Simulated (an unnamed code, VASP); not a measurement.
**Two plane-wave programs on SiO2**

```
CELL_PARAMETERS angstrom
-2.38858 2.41461 3.76976
2.37049 -2.34789 3.71597
2.42111 2.38041 -3.72745
ATOMIC_POSITIONS crystal
Si 0.96925 0.99777 0.99925
Si 0.72661 0.28977 0.53905
O 0.95001 0.63833 0.84845
O 0.36643 0.23309 0.36250
O 0.73752 0.12181 0.13937
O 0.88227 0.01968 0.64493
```

Change from the starting cell: ecut displaced: 600 eV.

Alike in both runs: task single point; functional PBEsol; k mesh 6 × 6 × 8; occupations gaussian, width 0.02 eV; no spin polarisation.

|  | VASP | unnamed code |
| --- | --- | --- |
| version | VASP 6.6.1 | unnamed code |
| potentials or method | VASP PAW PBE potentials, release 64 (Si, O), cutoff 520 eV | scalar-relativistic, plane waves, PAW |
| valence electrons in the cell | 32 | 32 |

The unnamed code gave:

| Property | Result |
| --- | --- |
| gap on the k mesh at the Fermi level (eV) | 5.60 |
| least direct gap on the mesh (eV) | 5.60 |
| pressure (GPa) | 9.1 |
| traceless stress, the component that is largest in VASP (GPa) | 12.63 |
| rms of the force components (eV/Å) | 2.893 |

Question: What did VASP give for the same quantities?

Answer: gap on the k mesh at the Fermi level (eV): 5.60; least direct gap on the mesh (eV): 5.60; pressure (GPa): 9.6; traceless stress, the component that is largest in VASP (GPa): 12.68; rms of the force components (eV/Å): 2.925.

VASP's potentials were made for PBE, not for PBEsol. Atom by atom the forces differ by 0.049 eV/Å (rms over components). With one functional, cell and mesh, what is left measures potentials, basis and numerics.

Time and hardware:

|  | VASP | unnamed code |
| --- | --- | --- |
| wall time | not given | 48 s |
| run on | 1 core | 1 thread |
| processor | Intel Xeon 8259CL | Arm Neoverse V1 |
| launch command | `mpirun -np 1 vasp_std > vasp.out` | `dft run input.yaml --threads 1 --pin off --max-ram 2560MiB --backend cpu --events-out ev --progress --plain --runs-dir out` |

Each time is that of a single run on a shared host, so it is rough. A run may also have computed things that aren't shown. The unnamed code was a development build.
